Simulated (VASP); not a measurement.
# K3Re (Fm-3m) in VASP: further runs

Runs on K3Re. Level: PBE. Tasks: single point.

Everything below comes from runs of VASP 6.6.1. Logs are shortened: lines on timing, memory, paths and dates and some standing lists are left out, and cuts for length are marked.

**1. The cell of the first run**

Symmetry: Fm-3m, No. 225, cubic system. The conventional cell has a = 8.906 Å, b = 8.906 Å, c = 8.906 Å, α = 90.00°, β = 90.00°, γ = 90.00°. K (site symmetry -43m) has 10 K at 3.86 to 4.45 Å and 4 Re at 3.86 Å within 5.1 Å. Within 5.1 Å of K (site symmetry m-3m) lie 8 K at 3.86 Å and 6 Re at 4.45 Å. Re (site symmetry m-3m) has 14 K at 3.86 to 4.45 Å within 5.1 Å.

**2. Single point, PBE**

The input, INCAR:

```
  PREC = Accurate
  ENCUT = 600
  EDIFF = 1E-6
  ISMEAR = 1
  SIGMA = 0.15
  LREAL = F
  LASPH = T
  NELM = 120
  ALGO = Normal
  ISIF = 2
  LWAVE = F
  LCHARG = F
  GGA = PE
  NBANDS = 25
  GGA_COMPAT = F
```

The input, KPOINTS:

```
Automatic mesh
0
Gamma
  5 5 5
```

The input, POSCAR:

```
K3Re
1.0
    0.0000000000      4.4531196223      4.4531196223
    4.4531196223      0.0000000000      4.4531196223
    4.4531196223      4.4531196223      0.0000000000
K Re
3 1
Direct
    0.7500000000      0.7500000000      0.7500000000
    0.2500000000      0.2500000000      0.2500000000
    0.5000000000      0.5000000000      0.5000000000
    0.0000000000      0.0000000000      0.0000000000
```

Potentials or basis: VASP PAW PBE potentials, release 64 (K_sv, Re).

Started as:

```console
> cat potpaw_PBE.64/K_sv/POTCAR potpaw_PBE.64/Re/POTCAR > POTCAR
> mpirun -np 1 vasp_std > vasp.out
```

OUTCAR:

```text
PREC = Accurate
   ENCUT = 600
   EDIFF = 1E-6
   ISMEAR = 1
   LREAL = F
   LASPH = T
   NELM = 120
   ISIF = 2
   GGA = PE

 ion  position               nearest neighbor table
   1  0.750  0.750  0.750-
   2  0.250  0.250  0.250-
   3  0.500  0.500  0.500-
   4  0.000  0.000  0.000-

  LATTYP: Found a face centered cubic cell.
 ALAT       =     8.9062392446

  Lattice vectors:

 A1 = (   0.0000000000,   4.4531196223,   4.4531196223)
 A2 = (   4.4531196223,   0.0000000000,   4.4531196223)
 A3 = (   4.4531196223,   4.4531196223,   0.0000000000)

Analysis of symmetry for initial positions (statically):
=====================================================================
 Subroutine PRICEL returns:
 Original cell was already a primitive cell.

 Routine SETGRP: Setting up the symmetry group for a
 face centered cubic supercell.

 Subroutine GETGRP returns: Found 48 space group operations
 (whereof 48 operations were pure point group operations)
 out of a pool of 48 trial point group operations.

The static configuration has the point symmetry O_h .

Analysis of symmetry for dynamics (positions and initial velocities):
=====================================================================
 Subroutine PRICEL returns:
 Original cell was already a primitive cell.

 Routine SETGRP: Setting up the symmetry group for a
 face centered cubic supercell.

 Subroutine GETGRP returns: Found 48 space group operations
 (whereof 48 operations were pure point group operations)
 out of a pool of 48 trial point group operations.

The dynamic configuration has the point symmetry O_h .

 Subroutine INISYM returns: Found 48 space group operations
 (whereof 48 operations are pure point group operations),
 and found     1 'primitive' translations

----------------------------------------------------------------------------------------

                                     Primitive cell

  volume of cell :     176.6132

  direct lattice vectors                    reciprocal lattice vectors
     0.000000000  4.453119622  4.453119622    -0.112280837  0.112280837  0.112280837
     4.453119622  0.000000000  4.453119622     0.112280837 -0.112280837  0.112280837
     4.453119622  4.453119622  0.000000000     0.112280837  0.112280837 -0.112280837

  length of vectors
     6.297662165  6.297662165  6.297662165     0.194476115  0.194476115  0.194476115

  position of ions in fractional coordinates (direct lattice)
     0.750000000  0.750000000  0.750000000
     0.250000000  0.250000000  0.250000000
     0.500000000  0.500000000  0.500000000
     0.000000000  0.000000000  0.000000000

  ion indices of the primitive-cell ions
   primitive index   ion index
                 1           1
                 2           2
                 3           3
                 4           4

----------------------------------------------------------------------------------------

 KPOINTS: Automatic mesh

Automatic generation of k-mesh.
 Grid dimensions read from file:
 generate k-points for:    5    5    5

 Generating k-lattice:

  Cartesian coordinates                     Fractional coordinates (reciprocal lattice)
    -0.022456167  0.022456167  0.022456167     0.200000000  0.000000000  0.000000000
     0.022456167 -0.022456167  0.022456167     0.000000000  0.200000000  0.000000000
     0.022456167  0.022456167 -0.022456167     0.000000000  0.000000000  0.200000000

  Length of vectors
     0.038895223  0.038895223  0.038895223

  Shift w.r.t. Gamma in fractional coordinates (k-lattice)
     0.000000000  0.000000000  0.000000000

 Subroutine IBZKPT returns following result:
 ===========================================

 Found     10 irreducible k-points:

 Following reciprocal coordinates:
            Coordinates               Weight
  0.000000  0.000000  0.000000      1.000000
  0.200000  0.000000  0.000000      8.000000
  0.400000  0.000000  0.000000      8.000000
  0.200000  0.200000  0.000000      6.000000
  0.400000  0.200000  0.000000     24.000000
 -0.400000  0.200000  0.000000     24.000000
 -0.200000  0.200000  0.000000     12.000000
  0.400000  0.400000  0.000000      6.000000
 -0.400000  0.400000  0.000000     12.000000
 -0.400000  0.400000  0.200000     24.000000
   k-points           NKPTS =     10   k-points in BZ     NKDIM =     10   number of bands    NBANDS=     25
   number of dos      NEDOS =    301   number of ions     NIONS =      4
   total plane-waves  NPLWV = 125000
   dimension x,y,z NGX =    50 NGY =   50 NGZ =   50
   dimension x,y,z NGXF=   100 NGYF=  100 NGZF=  100
   ions per type =               3   1
   NGX,Y,Z   is equivalent  to a cutoff of  13.20, 13.20, 13.20 a.u.
   NGXF,Y,Z  is equivalent  to a cutoff of  26.40, 26.40, 26.40 a.u.
 SYSTEM =  unknown system
   PREC   = accura    normal or accurate (medium, high low for compatibility)
   ISTART =      0    job   : 0-new  1-cont  2-samecut
   ICHARG =      2    charge: 1-file 2-atom 10-const
   ISPIN  =      1    spin polarized calculation?
   LNONCOLLINEAR =      F non collinear calculations
   LSORBIT =      F    spin-orbit coupling
   LASPH  =      T    aspherical Exc in radial PAW
   ENCUT  =  600.0 eV  44.10 Ry    6.64 a.u.  12.58 12.58 12.58*2*pi/ulx,y,z
   NELM   =    120;   NELMIN=  2; NELMDL= -5     # of ELM steps
   EDIFF  = 0.1E-05   stopping-criterion for ELM
   LREAL  =      F    real-space projection
   EDIFFG = 0.1E-04   stopping-criterion for IOM
   NSW    =      0    number of steps for IOM
   IBRION =     -1    ionic relax: 0-MD 1-quasi-New 2-CG
   NFREE  =      0    steps in history (QN), initial steepest desc. (CG)
   ISIF   =      2    stress and relaxation
   ISYM   =      2    0-nonsym 1-usesym 2-fastsym
   POTIM  = 0.5000    time-step for ionic-motion
   TEBEG  =    0.0;   TEEND  =   0.0 temperature during run
   PSTRESS=    0.0 pullay stress
   NELECT =      34.0000    total number of electrons
   NUPDOWN=      -1.0000    fix difference up-down
   EMIN   =  10.00;   EMAX   =-10.00  energy-range for DOS
   EFERMI =   0.00;   METHOD = LEGACY
   ISMEAR =     1;   SIGMA  =   0.15  broadening in eV -4-tet -1-fermi 0-gaus
   EFERMI_NEDOS =   21; number of points for ismear=-14 and -15
   IALGO  =     38    algorithm
   IMIX   =      4    mixing-type and parameters
     AMIX     =   0.40;   BMIX     =  1.00
     AMIX_MAG =   1.60;   BMIX_MAG =  1.00
  volume/ion in A,a.u.               =      44.15       297.96
  Fermi-wavevector in a.u.,A,eV,Ry     =   0.945279  1.786319 12.157524  0.893553
  Thomas-Fermi vector in A             =   2.073165
   LORBIT       =      0    0 simple, 1 ext, 2 COOP (PROOUT), +10 PAW based schemes
   GGA     = PE    functional components
   LHFCALC =     F    Hartree Fock is set to
   AEXX    =    0.0000 exact exchange contribution
   IVDW    =     0    specifies the selected vdW correction
   LEPSILON=     F    determine dielectric tensor
   LRPA    =     F    only Hartree local field effects (RPA)
 non-spin polarized calculation
 Methfessel and Paxton  Order N= 1 SIGMA  =   0.15
  energy-cutoff  :      600.00
  volume of cell :      176.61
 maximum number of plane-waves:      5961
 NGX is ok and might be reduce to    50

 number of electron      34.0000000 magnetization

 Free energy of the ion-electron system (eV)
  ---------------------------------------------------
  ext. energy  EPLUGINS =         0.00000000
  ---------------------------------------------------
  free energy    TOTEN  =        -8.29765390 eV

  energy without entropy =       -8.25262553  energy(sigma->0) =       -8.28264445

 E-fermi :   0.4674     XC(G=0):  -7.2462

 val. band max:        0.4590768398   @ k =  -0.4000   0.4000   0.2000
 cond. band min:       0.4893270896   @ k =  -0.4000   0.4000   0.0000
 fundamental gap:      0.0302502497
 Fermi energy:         0.4674460736

 k-point     1 :       0.0000    0.0000    0.0000
  band No.  band energies     occupation
      1     -31.2967      2.00000
      2     -30.6187      2.00000
      3     -30.6110      2.00000
      4     -14.7986      2.00000
      5     -14.7986      2.00000
      6     -14.7986      2.00000
[... 17 lines left out ...]
     24       4.0384      0.00000
     25       4.2222      0.00000

 k-point     2 :       0.2000    0.0000    0.0000
  band No.  band energies     occupation
      1     -31.2965      2.00000
      2     -30.6181      2.00000
      3     -30.6118      2.00000
      4     -14.8005      2.00000
      5     -14.8005      2.00000
      6     -14.7995      2.00000
[... 17 lines left out ...]
     24       4.0767      0.00000
     25       4.2405      0.00000

 k-point     3 :       0.4000    0.0000    0.0000
  band No.  band energies     occupation
      1     -31.2961      2.00000
      2     -30.6163      2.00000
      3     -30.6139      2.00000
      4     -14.8035      2.00000
      5     -14.8035      2.00000
      6     -14.8005      2.00000
[... 17 lines left out ...]
     24       4.1820      0.00000
     25       4.1961      0.00000

 k-point     4 :       0.2000    0.2000    0.0000
  band No.  band energies     occupation
      1     -31.2964      2.00000
      2     -30.6180      2.00000
      3     -30.6120      2.00000
      4     -14.8029      2.00000
      5     -14.8029      2.00000
      6     -14.7964      2.00000
[... 17 lines left out ...]
     24       4.1248      0.00000
     25       4.4090      0.00000

 k-point     5 :       0.4000    0.2000    0.0000
  band No.  band energies     occupation
      1     -31.2961      2.00000
      2     -30.6169      2.00000
      3     -30.6134      2.00000
      4     -14.8061      2.00000
      5     -14.8054      2.00000
      6     -14.7970      2.00000
[... 17 lines left out ...]
     24       4.1571      0.00000
     25       4.5397      0.00000

 k-point     6 :      -0.4000    0.2000    0.0000
  band No.  band energies     occupation
      1     -31.2960      2.00000
      2     -30.6154      2.00000
      3     -30.6149      2.00000
      4     -14.8057      2.00000
      5     -14.8041      2.00000
      6     -14.8008      2.00000
[... 17 lines left out ...]
     24       4.2375      0.00000
     25       4.4975      0.00000

 k-point     7 :      -0.2000    0.2000    0.0000
  band No.  band energies     occupation
      1     -31.2962      2.00000
      2     -30.6172      2.00000
      3     -30.6130      2.00000
      4     -14.8031      2.00000
      5     -14.8023      2.00000
      6     -14.8006      2.00000
[... 17 lines left out ...]
     24       4.1896      0.00000
     25       4.3448      0.00000

 k-point     8 :       0.4000    0.4000    0.0000
  band No.  band energies     occupation
      1     -31.2960      2.00000
      2     -30.6169      2.00000
      3     -30.6136      2.00000
      4     -14.8098      2.00000
      5     -14.8098      2.00000
      6     -14.7923      2.00000
[... 17 lines left out ...]
     24       4.3827      0.00000
     25       4.7705      0.00000

 k-point     9 :      -0.4000    0.4000    0.0000
  band No.  band energies     occupation
      1     -31.2959      2.00000
      2     -30.6161      2.00000
      3     -30.6144      2.00000
      4     -14.8095      2.00000
      5     -14.8089      2.00000
      6     -14.7948      2.00000
[... 17 lines left out ...]
     24       4.2285      0.00000
     25       4.8347      0.00000

 k-point    10 :      -0.4000    0.4000    0.2000
  band No.  band energies     occupation
      1     -31.2959      2.00000
      2     -30.6159      2.00000
      3     -30.6145      2.00000
      4     -14.8098      2.00000
      5     -14.8038      2.00000
      6     -14.7985      2.00000
[... 17 lines left out ...]
     24       4.1441      0.00000
     25       4.6257      0.00000

------------------------ aborting loop because EDIFF is reached ----------------------------------------

  FORCE on cell =-STRESS in cart. coord.  units (eV):
  Direction    XX          YY          ZZ          XY          YZ          ZX
  --------------------------------------------------------------------------------------
  -------------------------------------------------------------------------------------
  Total       -1.6464761     -1.6464761     -1.6464761      0.0000000      0.0000000     -0.0000000
  in kB      -14.9362968    -14.9362968    -14.9362968      0.0000000      0.0000000     -0.0000000
  external PRESSURE =     -14.9362968 kB  Pullay stress =       0.0000000 kB

 VOLUME and BASIS-vectors are now :
 -----------------------------------------------------------------------------
  energy-cutoff  :      600.00
  volume of cell :      176.61
      direct lattice vectors                 reciprocal lattice vectors
     0.000000000  4.453119622  4.453119622    -0.112280837  0.112280837  0.112280837
     4.453119622  0.000000000  4.453119622     0.112280837 -0.112280837  0.112280837
     4.453119622  4.453119622  0.000000000     0.112280837  0.112280837 -0.112280837

 POSITION                                       TOTAL-FORCE (eV/Angst)
 -----------------------------------------------------------------------------------
      6.67968      6.67968      6.67968        -0.000000     -0.000000      0.000000
      2.22656      2.22656      2.22656        -0.000000     -0.000000     -0.000000
      4.45312      4.45312      4.45312         0.000000      0.000000     -0.000000
      0.00000      0.00000      0.00000         0.000000      0.000000     -0.000000
 -----------------------------------------------------------------------------------
    total drift:                               -0.000000     -0.000000     -0.000000

  FREE ENERGIE OF THE ION-ELECTRON SYSTEM (eV)
  ---------------------------------------------------
  free  energy   TOTEN  =        -8.2976539031 eV

  energy  without entropy=       -8.2526255298  energy(sigma->0) =       -8.28264445
```

Run time: 2 min. Hardware: 1 thread of Intel Xeon (Emerald Rapids), shared host; peak memory 0.36 GiB.

What came out:

| Property | Result |
| --- | --- |
| Free energy | -8.2977 eV |
| Pressure | -1.5 GPa |
| Band gap on the k mesh | zero (bands 17 and 18 overlap by 0.11 eV) |

Caveat: spin-orbit coupling is left out, which moves the levels of the heavy elements.

**3. Single point, PBE**

This run uses another cell than the first one, of 45.23 Å³/atom.

The input, INCAR:

```
PREC = Accurate
ENCUT = 600
EDIFF = 1E-6
ISMEAR = 1
SIGMA = 0.15
LREAL = False
LASPH = True
NELM = 120
ALGO = Normal
ISIF = 2
LWAVE = False
LCHARG = True
GGA = PE
LELF = True
LVHAR = True
NBANDS = 25
GGA_COMPAT = False
```

The input, KPOINTS:

```
regular mesh
0
Gamma
  5 5 5
```

The input, POSCAR:

```
K3Re
1.0
    0.0000000000      4.4890334282      4.4890334282
    4.4890334282      0.0000000000      4.4890334282
    4.4890334282      4.4890334282      0.0000000000
K Re
3 1
Direct
    0.7500000000      0.7500000000      0.7500000000
    0.2500000000      0.2500000000      0.2500000000
    0.5000000000      0.5000000000      0.5000000000
    0.0000000000      0.0000000000      0.0000000000
```

Potentials or basis: VASP PAW PBE potentials, release 64 (K_sv, Re).

Started as:

```console
> cat potpaw_PBE.64/K_sv/POTCAR potpaw_PBE.64/Re/POTCAR > POTCAR
> mpirun -np 1 vasp_std > vasp.out
```

Wall time 2.2 min (1 thread of Intel Xeon (Emerald Rapids), shared host); peak memory 0.4 GiB.

It converged, with:

```yaml
Free_energy: -8.2560 eV
Pressure: -1.6 GPa
Band_gap_on_the_k_mesh: zero (bands 17 and 18 overlap by 0.11 eV)
```

Levels at points of the mesh, in eV from the Fermi level:
```csv
k point,band 14,band 15,band 16,band 17,band 18,band 19,band 20,band 21
"(0.00, 0.00, 0.00)",-0.14,-0.14,-0.08,-0.08,-0.08,1.92,1.92,1.92
```

Caveat: spin-orbit coupling is left out, which moves the levels of the heavy elements.

The gap in the log of VASP goes by the Fermi energy; the results here count the filled bands.